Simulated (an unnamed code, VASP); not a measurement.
**Two plane-wave programs on GaN**

```
Ga N
1.0
     3.15374    0.00000    0.00000
    -1.57687    2.73122    0.00000
     0.00000    0.00000   23.80000
Ga N
1 1
Direct
  0.33333 0.66667 0.29412
  0.66667 0.33333 0.29412
```

Alike in both runs: functional LDA; k mesh 12 × 12 × 1; occupations gaussian, width 0.03 eV; no spin polarisation.

The unnamed code relaxed the structure, and its values are those at the end. VASP's run is a single point on that final structure, the one shown.

```csv
,VASP,unnamed code
version,VASP 6.6.1,unnamed code
potentials or method,"VASP PAW LDA potentials, release 64 (Ga_d, N)","scalar-relativistic, plane waves, PAW"
plane-wave cutoff (eV),520,420
valence electrons in the cell,18,18
```

The unnamed code gave:

```
gap on the k mesh at the Fermi level (eV) : 2.46
least direct gap on the mesh (eV)         : 2.67
```

Which values does VASP return?

gap on the k mesh at the Fermi level (eV): 2.47; least direct gap on the mesh (eV): 2.68.

The unnamed code warns that its potentials were made for another functional, while VASP's fit it. LDA's correlation is that of Perdew and Zunger in VASP and of Perdew and Wang (1992) in the unnamed code. The unnamed code's warnings: slab cell height set, structure snapped to symmetry, xc potential rough in thin density.

How long it took:

- unnamed code: 9.8 s of wall time on 4 threads of an Intel Xeon Platinum 8488C (Sapphire Rapids), started by `dft run input.yaml --threads 4 --pin off --max-ram 10240MiB --backend cpu --events-out ev --progress --plain --runs-dir out`.

Each run was timed once on a host shared with other jobs, which can slow it. The unnamed code's time covers its whole relaxation, of 7 steps. The unnamed code was a development build.
